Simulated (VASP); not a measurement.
Si6Ge: relaxation of cell and atoms with PBE

Si6Ge:

```
CELL_PARAMETERS angstrom
4.81529 0.00000 0.00000
-2.40764 4.17016 0.00000
0.00000 0.00000 5.40920
ATOMIC_POSITIONS crystal
Si 0.19360 0.80640 0.17248
Si 0.19360 0.38721 0.17248
Si 0.61279 0.80640 0.17248
Si 0.19360 0.80640 0.82752
Si 0.19360 0.38721 0.82752
Si 0.61279 0.80640 0.82752
Ge 0.66667 0.33333 0.50000
```

The cell was generated, and may not be a known phase.

```
Program                : VASP 6.6.1
Task                   : relaxation of cell and atoms
Functional             : PBE
Potentials or basis    : VASP PAW PBE potentials, release 64 (Si, Ge_d)
Cutoff                 : 500 eV
k mesh                 : 4 × 4 × 3
Occupations            : gaussian, width 0.2 eV
Spin                   : no spin polarisation
Dipole correction      : no
Further INCAR settings : ALGO = Normal; EDIFF = 1e-07; IBRION = 2; EDIFFG = -0.08; NSW = 36; ISIF = 3
```

* Relaxed volume: 16.53 Å³/atom
* Relaxed cell: a = 5.202 Å, b = 5.202 Å, c = 4.937 Å, α = 90.00°, β = 90.00°, γ = 120.00°
* Space group after relaxing (to 0.1 Å): P6/mmm (No. 191)
* Pressure after relaxing: 0.2 GPa
* Largest force after relaxing: 0.064 eV/Å
* Band gap on the k mesh: zero (bands 19 and 20 overlap by 0.95 eV)

Forces in eV/Å, atoms in the order of the input:
```
Si   0.048 -0.028 -0.031
Si   0.000  0.056 -0.031
Si  -0.048 -0.028 -0.031
Si   0.048 -0.028  0.031
Si   0.000  0.056  0.031
Si  -0.048 -0.028  0.031
Ge   0.000  0.000  0.000
```

Stress tensor (GPa, compression positive):
```
 0.59  0.00  0.00
 0.00  0.59  0.00
 0.00  0.00 -0.67
```

Final structure:
```
Si Ge
1.0
     5.20183    0.00000    0.00000
    -2.60092    4.50492    0.00000
     0.00000    0.00000    4.93711
Si Ge
6 1
Direct
  0.16608 0.83392 0.25035
  0.16608 0.33215 0.25035
  0.66785 0.83392 0.25035
  0.16608 0.83392 0.74965
  0.16608 0.33215 0.74965
  0.66785 0.83392 0.74965
  0.66667 0.33333 0.50000
```

Levels at points of the mesh, in eV from the Fermi level:
```csv
k point,band 15,band 16,band 17,band 18,band 19,band 20,band 21,band 22,band 23
"(0.00, 0.00, 0.00)",-2.86,-2.03,-2.03,-1.21,-1.21,-0.53,-0.53,0.65,1.71
"(0.50, 0.00, 0.00)",-2.58,-2.54,-2.37,-1.20,-0.90,-0.84,0.95,2.31,2.99
```

It took 10 min on 1 thread of Intel Xeon 8481C, with other jobs on the host, peak memory 0.23 GiB.

Caveat: the k points lie up to 0.42 Å⁻¹ apart in the final cell, too coarse for converged energies and pressures of a metal; the relaxation stopped at a loose force limit of 0.08 eV/Å, so its end isn't a converged minimum.
